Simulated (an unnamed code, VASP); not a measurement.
# One calculation of Os, two programs

```xyz
2
Lattice="2.7175 0.0000 0.0000 -1.3588 2.3534 0.0000 0.0000 0.0000 4.2845" Properties=species:S:1:pos:R:3 pbc="T T T"
Os    0.0000    1.5690    1.0711
Os    1.3588    0.7845    3.2133
```

Alike in both runs: task single point; functional LDA; k mesh 13 × 13 × 8; occupations fermi-dirac, width 0.03 eV; no spin polarisation.

```csv
,VASP,unnamed code
version,VASP 6.6.1,unnamed code
potentials or method,"VASP PAW LDA potentials, release 64 (Os), cutoff 520 eV","plane waves (420 eV) with PAW, scalar-relativistic"
valence electrons in the cell,16,32
```

The unnamed code gave:

| Quantity | Value |
| --- | --- |
| pressure (GPa) | -0.1 |
| traceless stress, the component that is largest in VASP (GPa) | -0.75 |

**Question.** What did VASP give for the same quantities?

**Answer.** Pressure (GPa): 0.9; traceless stress, the component that is largest in VASP (GPa): -0.86.

LDA's correlation is that of Perdew and Zunger in VASP and of Perdew and Wang (1992) in the unnamed code. VASP's potentials hold 16 valence electrons a cell and the unnamed code's 32, so a difference there can come from the potentials and not from the codes.

Neither program's run includes spin-orbit coupling.

Time and hardware:

- unnamed code: 1.1 s of wall time on 2 threads of an Arm Neoverse V2, started by `dft run input.yaml --threads 2 --pin off --max-ram 5120MiB --backend cpu --events-out ev --progress --plain --runs-dir out`.

Each time is that of a single run on a shared host, so it is rough. A run may also have computed things that aren't shown. The unnamed code was a development build.
